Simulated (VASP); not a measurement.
Wanted: the native input for a VASP 6.6.1 run.

- Task: relaxation of cell and atoms
- Functional: r2SCAN
- Potentials or basis: VASP PAW PBE potentials, release 64 (Sb, Ni)
- Cutoff: 600 eV
- k mesh: 6 × 6 × 4
- Occupations: gaussian, width 0.1 eV
- Spin: no spin polarisation
- Dipole correction: no
- Further INCAR settings: ALGO = Normal; EDIFF = 1e-06; IBRION = 2; EDIFFG = -0.05; NSW = 80; ISIF = 3

NiSb:

```
Sb Ni
1.0
     4.05804    0.00000    0.00000
    -2.02902    3.51437    0.00000
     0.00000    0.00000    5.35571
Sb Ni
2 2
Direct
  0.33333 0.66667 0.25000
  0.66667 0.33333 0.75000
  0.00000 0.00000 0.00000
  0.00000 0.00000 0.50000
```

These files were run (other wordings do the same):

POSCAR

```
NiSb
1.0
    4.0580431739      0.0000000000      0.0000000000
   -2.0290215869      3.5143684783      0.0000000000
    0.0000000000      0.0000000000      5.3557148603
Sb Ni
2 2
Direct
    0.3333333333      0.6666666667      0.2500000000
    0.6666666667      0.3333333333      0.7500000000
    0.0000000000      0.0000000000      0.0000000000
    0.0000000000      0.0000000000      0.5000000000
```

INCAR.step1

```
SYSTEM = NiSb
PREC     = Accurate       ! precision mode
ENCUT    = 600            ! plane-wave cutoff, eV
ISMEAR   = 0              ! smearing method
SIGMA    = 0.1            ! smearing width, eV
LREAL    = .FALSE.        ! projectors in reciprocal space
LASPH    = .TRUE.         ! aspherical terms in the spheres
NELM     = 80             ! most SCF steps
GGA      = PE             ! functional
ALGO     = Normal         ! electronic algorithm
EDIFF    = 1E-4           ! SCF threshold, eV
LWAVE    = .TRUE.         ! write WAVECAR
LCHARG   = .FALSE.        ! write CHGCAR
```

INCAR.step2

```
SYSTEM = NiSb
PREC     = Accurate       ! precision mode
ENCUT    = 600            ! plane-wave cutoff, eV
EDIFF    = 1E-6           ! SCF threshold, eV
ISMEAR   = 0              ! smearing method
SIGMA    = 0.1            ! smearing width, eV
LREAL    = .FALSE.        ! projectors in reciprocal space
LASPH    = .TRUE.         ! aspherical terms in the spheres
NELM     = 80             ! most SCF steps
ALGO     = Normal         ! electronic algorithm
ISIF     = 3              ! what is computed and relaxed
LWAVE    = .FALSE.        ! write WAVECAR
LCHARG   = .FALSE.        ! write CHGCAR
METAGGA  = R2SCAN         ! meta-GGA
LMIXTAU  = .TRUE.       
IBRION   = 2              ! ionic algorithm
NSW      = 80             ! ionic steps
EDIFFG   = -0.05          ! ionic threshold
ISTART   = 1
```

KPOINTS

```
Automatic mesh
0
G
  6 6 4
  0 0 0
```

Potentials or basis: VASP PAW PBE potentials, release 64 (Sb, Ni).

Launch:

```sh
$ cat potpaw_PBE.64/Sb/POTCAR potpaw_PBE.64/Ni/POTCAR > POTCAR
$ cp INCAR.step1 INCAR
$ mpirun -np 1 vasp_std > vasp.out
$ cp INCAR.step2 INCAR
$ mpirun -np 1 vasp_std > vasp.out
```

It gave:

```
Relaxed volume                        : 17.13 Å³/atom
Relaxed cell                          : a = 3.918 Å, b = 3.918 Å, c = 5.153 Å, α = 90.00°, β = 90.00°, γ = 120.00°
Space group after relaxing (to 0.1 Å) : P6_3/mmc (No. 194)
Energy gained by relaxing             : 67.9 meV/atom
Ionic steps                           : 5
Pressure after relaxing               : 0.2 GPa
Band gap on the k mesh                : zero (bands 15 and 16 overlap by 3.60 eV)
```

Caveat: the PAW data sets were made with another functional, which shifts forces and pressure a little; spin-orbit coupling is left out, which moves the levels of the heavy elements.

It took 3.9 min on 1 thread of Intel(R) Xeon(R) 6975P-C (Granite Rapids), on a shared host, peak memory 0.26 GiB.
